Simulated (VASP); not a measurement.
Write the native input for VASP 6.6.1 that does the following.

```yaml
Task: single point
Functional: PBE
Potentials_or_basis: VASP PAW PBE potentials, release 64 (Al, Nb_sv, Ga_d)
Cutoff: 500 eV
k_mesh: 3 × 3 × 3
Occupations: gaussian, width 0.2 eV
Spin: no spin polarisation
Dipole_correction: no
Further_INCAR_settings: ALGO = Normal; EDIFF = 1e-06; NBANDS = 34
```

The structure of NbAl4Ga2 lies in POSCAR:

```
NbAl4Ga2
1.0
    3.9878952777      2.3024124121      3.2740969901
   -3.9878952777      2.3024124121      3.2740969901
    0.0000000000     -4.6048248241      3.2740969901
Al Nb Ga
4 1 2
Direct
    0.5000000000      0.5000000000      0.0000000000
    0.0000000000      0.5000000000      0.5000000000
    0.5000000000      0.0000000000      0.5000000000
    0.0000000000      0.0000000000      0.0000000000
    0.5000000000      0.5000000000      0.5000000000
    0.2373483679      0.2373483679      0.2373483679
    0.7626516321      0.7626516321      0.7626516321
```

The cell was generated, and may not be a known phase.

One way to write it, as run:

INCAR

```
SYSTEM = NbAl4Ga2
PREC     = Accurate       ! precision mode
ENCUT    = 500            ! plane-wave cutoff, eV
EDIFF    = 1E-6           ! SCF threshold, eV
ISMEAR   = 0              ! smearing method
SIGMA    = 0.2            ! smearing width, eV
LREAL    = .FALSE.        ! projectors in reciprocal space
LASPH    = .TRUE.         ! aspherical terms in the spheres
NELM     = 120            ! most SCF steps
ALGO     = Normal         ! electronic algorithm
ISIF     = 2              ! what is computed and relaxed
LWAVE    = .FALSE.        ! write WAVECAR
LCHARG   = .FALSE.        ! write CHGCAR
GGA      = PE             ! functional
NBANDS   = 34             ! bands
GGA_COMPAT= .FALSE.
```

KPOINTS

```
regular mesh
0
G
  3 3 3
  0 0 0
```

Potentials or basis: VASP PAW PBE potentials, release 64 (Al, Nb_sv, Ga_d).

The run is started by

```bash
$ cat potpaw_PBE.64/Al/POTCAR potpaw_PBE.64/Nb_sv/POTCAR potpaw_PBE.64/Ga_d/POTCAR > POTCAR
$ mpirun -np 1 vasp_std > vasp.out
```

Results of the run:

| Quantity | Value |
| --- | --- |
| Pressure | 0.0 GPa |
| Largest force | 0.031 eV/Å |
| Band gap on the k mesh | zero (an odd number of electrons rules out a gap without spin polarisation) |

Caveat: the k points lie up to 0.37 Å⁻¹ apart, too coarse for converged energies and pressures of a metal.

Run time: 46 s on 1 thread of Intel Xeon 8481C (shared host), peak memory 0.26 GiB.
